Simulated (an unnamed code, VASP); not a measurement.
# Two plane-wave programs on Al

```xyz
3
Lattice="2.4095 1.3911 4.3739 -2.4095 1.3911 4.3739 0.0000 -2.7822 4.3739" Properties=species:S:1:pos:R:3 pbc="T T T"
Al    0.0000    0.0000    1.9575
Al    0.0000    0.0000    8.5355
Al    0.0000    0.0000   11.1884
```

Alike in both runs: task single point; functional PBE; k mesh 6 × 6 × 6; occupations gaussian, width 0.1 eV; no spin polarisation.

```csv
,VASP,unnamed code
version,VASP 6.6.1,unnamed code
potentials or method,"VASP PAW PBE potentials, release 64 (Al), cutoff 400 eV","scalar-relativistic, plane waves, PAW"
valence electrons in the cell,9,9
```

|  | VASP | unnamed code | unnamed code less VASP |
| --- | --- | --- | --- |
| gap on the k mesh at the Fermi level (eV) | none | none | - |
| rms of the force components (eV/Å) | 0.316 | 0.316 | -0.0002 |

Atom by atom the forces differ by 0.000 eV/Å (rms over components). A gap of «none» marks a metal or a gap that the smearing closes.

Run times:

- unnamed code: 15 s of wall time on 2 threads of an Arm Neoverse V1, started by `dft run input.yaml --threads 2 --pin off --max-ram 5120MiB --backend cpu --events-out ev --progress --plain --runs-dir out`.

Each time is that of a single run on a shared host, so it is rough. A time includes anything else that the run computed. The unnamed code was a development build. These times show the scale of the cost.
